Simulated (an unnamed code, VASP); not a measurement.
## GaAs in VASP and in the unnamed code

```xyz
2
Lattice="4.2480 0.0000 0.0000 -2.1240 3.6789 0.0000 0.0000 0.0000 28.0000" Properties=species:S:1:pos:R:3 pbc="T T T"
Ga    0.0000    2.4526   14.5000
As    2.1240    1.2263   13.5000
```

Alike in both runs: task single point; functional PBE; k mesh 9 × 9 × 1; occupations gaussian, width 0.02 eV; no spin polarisation.

|  | VASP | unnamed code |
| --- | --- | --- |
| version | VASP 6.6.1 | unnamed code |
| potentials or method | VASP PAW PBE potentials, release 64 (Ga_d, As), cutoff 400 eV | scalar-relativistic, plane waves, PAW |
| valence electrons in the cell | 18 | 28 |

The unnamed code gave:

| Item | Value |
| --- | --- |
| gap on the k mesh at the Fermi level (eV) | 0.68 |
| least direct gap on the mesh (eV) | 0.84 |
| rms of the force components (eV/Å) | 0.994 |

Task: What did VASP give for the same quantities?

Result: gap on the k mesh at the Fermi level (eV): 0.67; least direct gap on the mesh (eV): 0.83; rms of the force components (eV/Å): 0.988.

Atom by atom the forces differ by 0.006 eV/Å (rms over components). The functional is the same, so the differences come from potentials, cutoffs and numerics. VASP's potentials hold 18 valence electrons a cell and the unnamed code's 28, so a difference there can come from the potentials and not from the codes.

Run times:

- unnamed code: 18 s of wall time on 1 thread of an Arm Neoverse N1, started by `dft run input.yaml --threads 1 --pin off --max-ram 3072MiB --backend cpu --events-out ev --progress --plain --runs-dir out`.

Each run was timed once on a host shared with other jobs, which can slow it. A time includes anything else that the run computed. The unnamed code was a development build. These times show the scale of the cost.
